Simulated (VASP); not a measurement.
A run of VASP 6.6.1:

File POSCAR:

```
NaI
1.0
    0.0000000000      3.2296282834      3.4146859840
    3.2296282834      0.0000000000      3.4146859840
    3.2296282834      3.2296282834      0.0000000000
Na I
1 1
Direct
    0.0000000000      0.0000000000      0.0000000000
    0.5000000000      0.5000000000      0.5000000000
```

INCAR.step1

```
ALGO     = Normal         # electronic algorithm
EDIFF    = 1E-5           # SCF threshold, eV
ENCUT    = 520            # plane-wave cutoff, eV
GGA      = PE             # functional
ISIF     = 2              # what is computed and relaxed
ISMEAR   = 0              # smearing method
KPAR     = 2            
LASPH    = True           # aspherical terms in the spheres
LCHARG   = False          # write CHGCAR
LREAL    = False          # projectors in reciprocal space
LWAVE    = True           # write WAVECAR
NBANDS   = 14             # bands
NELM     = 80             # most SCF steps
PREC     = Accurate       # precision mode
SIGMA    = 0.01           # smearing width, eV
```

The input INCAR.step2:

```
ALGO     = Normal         # electronic algorithm
EDIFF    = 1E-6           # SCF threshold, eV
ENCUT    = 520            # plane-wave cutoff, eV
GGA      = PE             # functional
HFSCREEN = 0.2079         # screening, 1/A
ISIF     = 2              # what is computed and relaxed
ISMEAR   = 0              # smearing method
ISTART   = 1            
KPAR     = 2            
LASPH    = True           # aspherical terms in the spheres
LCHARG   = False          # write CHGCAR
LHFCALC  = True           # exact exchange
LREAL    = False          # projectors in reciprocal space
LWAVE    = False          # write WAVECAR
NBANDS   = 14             # bands
NELM     = 80             # most SCF steps
PREC     = Accurate       # precision mode
PRECFOCK = Normal       
SIGMA    = 0.01           # smearing width, eV
```

Contents of KPOINTS:

```
k-points
0
Gamma
  6 6 6
```

Potentials or basis: VASP PAW PBE potentials, release 64 (Na_pv, I).

Run with:

```sh
$ cat potpaw_PBE.64/Na_pv/POTCAR potpaw_PBE.64/I/POTCAR > POTCAR
$ cp INCAR.step1 INCAR
$ mpirun -np 2 vasp_std > vasp.out
$ cp INCAR.step2 INCAR
$ mpirun -np 2 vasp_std > vasp.out
```

Hardware: 2 MPI ranks on Intel(R) Xeon(R) Platinum 8488C (Sapphire Rapids), on a shared host.

**Question.** How long does it take, and how much memory?

**Answer.** Run time: 31 min on 2 MPI ranks on Intel(R) Xeon(R) Platinum 8488C (Sapphire Rapids), on a shared host, peak memory 0.34 GiB a rank. Counts: k points 30.
